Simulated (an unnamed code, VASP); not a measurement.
**One calculation of Cr, two programs**

INCAR

```
SYSTEM = Cr
PREC = Accurate
ENCUT = 520
EDIFF = 1E-6
ISMEAR = -1
SIGMA = 0.05
LREAL = .False.
LASPH = .True.
NELM = 150
ALGO = Normal
ISIF = 2
LWAVE = .False.
LCHARG = .False.
ISPIN = 2
MAGMOM = 3.003 -3.003
LORBIT = 11
LMAXMIX = 4
GGA = RP
NBANDS = 23
```

The input KPOINTS:

```
regular mesh
0
Gamma
  16 16 16
  0 0 0
```

POSCAR

```
Cr
1.0
    0.0000000000      2.8058185975      2.8058185975
    2.8058185975      0.0000000000      2.8058185975
    2.8058185975      2.8058185975      0.0000000000
Cr
2
Direct
    0.1250000000      0.1250000000      0.1250000000
    0.8750000000      0.8750000000      0.8750000000
```

Input for the unnamed code:

```yaml
crystal:
  lattice:
    - [0.0, 2.8058185975, 2.8058185975]
    - [2.8058185975, 0.0, 2.8058185975]
    - [2.8058185975, 2.8058185975, 0.0]
  atoms:
    - { symbol: Cr, position: [0.125, 0.125, 0.125], spin: 3.003 }
    - { symbol: Cr, position: [0.875, 0.875, 0.875], spin: -3.003 }
hamiltonian:
  xc: rpbe
  pseudopotentials:
    kind: paw
    paw:
      Cr: "pseudopotentials/Cr.paw"
basis:
  ecutwfc: 420
  fft_grid_basis: typed
kpoints:
  mp_grid: { grid: [16, 16, 16], shift: [0, 0, 0] }
magnetization:
  spin_polarized: true
scf:
  occupations: { method: fermi_dirac, width: 0.05 }
output:
  write_density: true
  write_potential: true
  elf: true
  volumetric_format: npy
```

Alike in both runs: task single point; functional RPBE; k mesh 16 × 16 × 16; occupations fermi-dirac, width 0.05 eV; collinear spin.

|  | VASP | unnamed code |
| --- | --- | --- |
| version | VASP 6.6.1 | unnamed code |
| potentials or method | VASP PAW PBE potentials, release 64 (Cr_pv) | plane waves (420 eV) with PAW, scalar-relativistic |
| plane-wave cutoff (eV) | 520 | 420 |
| valence electrons in the cell | 24 | 28 |

The unnamed code gave:

```
net moment per atom (μB)                                      : 0.00
size of the moment on the site where the two differ most (μB) : 3.00
```

Estimate VASP's values.

net moment per atom (μB): 0.00; size of the moment on the site where the two differ most (μB): 3.23.

VASP's potentials were made for PBE, not for RPBE. Site moments also hang on the region over which each program counts them. The functional is the same, so the differences come from potentials, cutoffs and numerics. VASP's potentials hold 24 valence electrons a cell and the unnamed code's 28, so a difference there can come from the potentials and not from the codes.

Cost of the runs:

- unnamed code: 20 s of wall time on 2 threads of an Arm Neoverse V2.

Each time is that of a single run on a shared host, so it is rough. A time includes anything else that the run computed. The unnamed code was a development build. These times show the scale of the cost.
